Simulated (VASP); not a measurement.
Here is a VASP 6.6.1 calculation.

The input INCAR:

```
SYSTEM = NaHfO
  PREC = Accurate
  ENCUT = 600
  EDIFF = 1E-7
  ISMEAR = 0
  SIGMA = 0.1
  LREAL = .FALSE.
  LASPH = .TRUE.
  NELM = 80
  ALGO = Fast
  ISIF = 3
  LWAVE = .FALSE.
  LCHARG = .FALSE.
  GGA = PE
  IBRION = 2
  NSW = 100
  EDIFFG = -0.01
```

The input KPOINTS:

```
regular mesh
0
G
  16 16 8
  0 0 0
```

The input POSCAR:

```
NaHfO
1.0
    3.0454376363      0.0000000000      0.0000000000
    0.0000000000      3.0454376363      0.0000000000
    0.0000000000      0.0000000000      5.8063621371
Na Hf O
1 1 1
Direct
    0.5000000000      0.5000000000      0.5000000000
    0.5000000000      0.5000000000      0.0000000000
    0.0000000000      0.0000000000      0.5000000000
```

Potentials or basis: VASP PAW PBE potentials, release 64 (Na_pv, Hf_pv, O).

Run with:

```sh
$ cat potpaw_PBE.64/Na_pv/POTCAR potpaw_PBE.64/Hf_pv/POTCAR potpaw_PBE.64/O/POTCAR > POTCAR
$ mpirun -np 1 vasp_std > vasp.out
```

Question: What does it give for the relaxed cell?

Answer: a = 3.042 Å, b = 3.042 Å, c = 5.807 Å, α = 90.00°, β = 90.00°, γ = 90.00°.

Question: What does it give for the band gap on the k mesh?

Answer: Zero (an odd number of electrons rules out a gap without spin polarisation).

Final structure:
```xyz
3
Lattice="3.0419 0.0000 0.0000 0.0000 3.0419 0.0000 0.0000 0.0000 5.8073" Properties=species:S:1:pos:R:3 pbc="T T T"
Na    1.5210    1.5210    2.9037
Hf    1.5210    1.5210    0.0000
O     0.0000    0.0000    2.9037
```

Caveat: spin-orbit coupling is left out, which moves the levels of the heavy elements.

The PBE cell relaxation behind this (3 atoms in its input) took 11 min (wall time) on one MPI rank of virtual AMD Turin. The host was shared with other jobs, which can slow a run.
